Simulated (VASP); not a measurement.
# Ca7S8 (a cell with a defect) in VASP: further runs, part 3 of 3

VASP 6.6.1. Earlier steps stand in the parts before.

## Step 5: Single point, PBEsol

Contents of INCAR:

```
SYSTEM = Ca7S8
ALGO = Normal
EDIFF = 1E-6
ENCUT = 400
GGA = PS
GGA_COMPAT = .FALSE.
ISIF = 2
ISMEAR = 0
LASPH = .TRUE.
LCHARG = .FALSE.
LREAL = .FALSE.
LWAVE = .FALSE.
NBANDS = 72
NELECT = 120.0
NELM = 120
PREC = Accurate
SIGMA = 0.05
```

Contents of KPOINTS:

```
k-points
0
G
  4 4 4
  0 0 0
```

Contents of POSCAR:

```
Ca7S8
1.0
    0.0000000000      5.6343722939     -5.6343722939
    5.6343722939      5.6343722939      0.0000000000
    5.6343722939      0.0000000000     -5.6343722939
Ca S
7 8
Direct
   -0.0000000887      0.3187701143      0.5000000627
    0.5282736647     -0.0101699882      0.4948005482
    0.4717263719      0.5129041620      0.5051994883
   -0.0051995144     -0.0101700770      1.0282737274
    0.0051995144      0.5129041620      0.9717263458
    0.4999999739     -0.0221215414      0.9999999478
    0.4999999739      0.5196630338      0.9999999478
    0.2500246570      0.7486017572      0.2499753170
    0.3015911820      0.2445559023      0.1984087919
    0.7619442373      0.7210232637      0.2619442634
    0.7562783887      0.2629567098      0.2562784148
    0.2437215591      0.7755135394      0.7437215330
    0.2380557993      0.2449117538      0.7380557732
    0.7499752909      0.7486017572      0.7500246309
    0.6984087658      0.2445559023      0.8015911559
```

Potentials or basis: VASP PAW PBE potentials, release 64 (Ca_sv, S).

Command:

```console
$ cat potpaw_PBE.64/Ca_sv/POTCAR potpaw_PBE.64/S/POTCAR > POTCAR
$ mpirun -np 1 vasp_std > vasp.out
```

OUTCAR:

```text
SYSTEM = Ca7S8
   EDIFF = 1E-6
   ENCUT = 400
   GGA = PS
   ISIF = 2
   ISMEAR = 0
   LASPH = .TRUE.
   LREAL = .FALSE.
   NELECT = 120.0
   NELM = 120
   PREC = Accurate

 ion  position               nearest neighbor table
   1  1.000  0.319  0.500-  15 2.47   9 2.47
   2  0.528  0.990  0.495-  14 2.69  12 2.82  13 2.83  11 2.83  10 2.83   9 2.96
   3  0.472  0.513  0.505-   8 2.69  11 2.82  10 2.83  12 2.83  13 2.83  15 2.96
   4  0.995  0.990  0.028-   8 2.69  12 2.82  13 2.83  11 2.83  10 2.83  15 2.96
   5  0.005  0.513  0.972-  14 2.69  11 2.82  10 2.83  12 2.83  13 2.83   9 2.96
   6  0.500  0.978  1.000-  15 2.65   9 2.65  14 2.70   8 2.70  13 2.95  10 2.95
   7  0.500  0.520  1.000-  14 2.70   8 2.70   9 2.70  15 2.70  12 2.89  11 2.89
   8  0.250  0.749  0.250-   4 2.69   3 2.69   7 2.70   6 2.70
   9  0.302  0.245  0.198-   1 2.47   6 2.65   7 2.70   5 2.96   2 2.96
  10  0.762  0.721  0.262-   3 2.83   5 2.83   4 2.83   2 2.83   6 2.95
[... 1569 lines left out ...]

  FORCE on cell =-STRESS in cart. coord.  units (eV):
  Direction    XX          YY          ZZ          XY          YZ          ZX
  --------------------------------------------------------------------------------------
  -------------------------------------------------------------------------------------
  Total       20.0798358     20.0798358      9.1991184     -5.2541027      0.0000000     -0.0000000
  in kB       89.9299031     89.9299031     41.1993319    -23.5311160      0.0000000     -0.0000000
  external PRESSURE =      73.6863794 kB  Pullay stress =       0.0000000 kB

 VOLUME and BASIS-vectors are now :
 -----------------------------------------------------------------------------
  energy-cutoff  :      400.00
  volume of cell :      357.74
      direct lattice vectors                 reciprocal lattice vectors
     0.000000000  5.634372294 -5.634372294    -0.088741030  0.088741030 -0.088741030
     5.634372294  5.634372294  0.000000000     0.088741030  0.088741030  0.088741030
     5.634372294  0.000000000 -5.634372294     0.088741030 -0.088741030 -0.088741030

 POSITION                                       TOTAL-FORCE (eV/Angst)
 -----------------------------------------------------------------------------------
      4.61326      7.43044     -8.45156         0.836533      0.836533     -0.000000
      8.36496      8.55356     -5.76438        -0.023366     -0.040908      0.047792
      5.73637      5.54777     -5.50436        -0.040908     -0.023366     -0.047792
      5.73638     11.18215     -5.76438        -0.040908     -0.023366      0.047792
      8.36496      2.91919     -5.50436        -0.023366     -0.040908     -0.047792
     11.14410      8.32692     -8.45156        -0.097742     -0.097742     -0.000000
      8.56235      5.74516     -8.45156        -0.084673     -0.084673     -0.000000
      5.62636      5.62663     -2.81719        -0.048244     -0.086117     -0.000000
      2.49583      3.07720     -2.81719        -0.063421     -0.177262     -0.000000
      5.53841      8.35559     -5.76897        -0.018057     -0.018057     -0.015460
      2.92556      5.74275     -5.70512        -0.057206     -0.057206      0.097695
      8.55994      5.74275     -5.56362        -0.057206     -0.057206     -0.097695
      5.53840      2.72122     -5.49978        -0.018057     -0.018057      0.015460
      8.44382      8.44354     -8.45156        -0.086117     -0.048244     -0.000000
      5.89438      5.31301     -8.45156        -0.177262     -0.063421     -0.000000
 -----------------------------------------------------------------------------------
    total drift:                                0.000924     -0.001671     -0.003331

  FREE ENERGIE OF THE ION-ELECTRON SYSTEM (eV)
  ---------------------------------------------------
  free  energy   TOTEN  =       -71.5145864711 eV

  energy  without entropy=      -71.5145864711  energy(sigma->0) =      -71.51458647
```

OSZICAR:

```text
N       E                     dE             d eps       ncg     rms          rms(c)
DAV:   1     0.105324294795E+04    0.10532E+04   -0.49617E+04  2600   0.129E+03
DAV:   2     0.134483931008E+02   -0.10398E+04   -0.10172E+04  3200   0.396E+02
DAV:   3    -0.688845134162E+02   -0.82333E+02   -0.81975E+02  3320   0.946E+01
DAV:   4    -0.745986406021E+02   -0.57141E+01   -0.57061E+01  4672   0.237E+01
DAV:   5    -0.749421807428E+02   -0.34354E+00   -0.34348E+00  3792   0.409E+00    0.137E+01
DAV:   6    -0.717353912763E+02    0.32068E+01   -0.83419E+00  2984   0.721E+00    0.933E+00
DAV:   7    -0.714998949672E+02    0.23550E+00   -0.19341E+00  3568   0.394E+00    0.471E+00
DAV:   8    -0.715082640145E+02   -0.83690E-02   -0.27623E-01  3424   0.187E+00    0.112E+00
DAV:   9    -0.715116363346E+02   -0.33723E-02   -0.35355E-02  3920   0.585E-01    0.460E-01
DAV:  10    -0.715137213896E+02   -0.20851E-02   -0.49354E-03  3792   0.216E-01    0.162E-01
DAV:  11    -0.715143793542E+02   -0.65796E-03   -0.74888E-04  3328   0.849E-02    0.619E-02
DAV:  12    -0.715145381262E+02   -0.15877E-03   -0.18993E-04  3424   0.453E-02    0.256E-02
DAV:  13    -0.715145839681E+02   -0.45842E-04   -0.49984E-05  3128   0.229E-02    0.818E-03
DAV:  14    -0.715145853995E+02   -0.14314E-05   -0.67673E-06  3032   0.761E-03    0.604E-03
DAV:  15    -0.715145864429E+02   -0.10434E-05   -0.16269E-06  2184   0.405E-03    0.201E-03
DAV:  16    -0.715145864711E+02   -0.28238E-07   -0.53039E-07  1872   0.272E-03
   1 F= -.71514586E+02 E0= -.71514586E+02  d E =-.442181E-20
```

It took 10 min on 1 thread of Oxide Virtual Turin-like, shared host; peak memory 0.48 GiB.

What came out:

```
Free energy   : -71.5146 eV
Largest force : 1.183 eV/Å
```

Forces on the atoms (eV/Å):
```
Ca   0.837  0.837  0.000
Ca  -0.023 -0.041  0.048
Ca  -0.041 -0.023 -0.048
Ca  -0.041 -0.023  0.048
Ca  -0.023 -0.041 -0.048
Ca  -0.098 -0.098  0.000
Ca  -0.085 -0.085  0.000
S   -0.048 -0.086  0.000
S   -0.063 -0.177  0.000
S   -0.018 -0.018 -0.015
S   -0.057 -0.057  0.098
S   -0.057 -0.057 -0.098
S   -0.018 -0.018  0.015
S   -0.086 -0.048  0.000
S   -0.177 -0.063  0.000
```

Caveat: the cell carries a net charge on a neutralising background, which shifts energy and pressure; the cell is charged against a uniform background, so pressure and absolute levels hang on convention; the PAW data sets were made with another functional, which shifts forces and pressure a little.
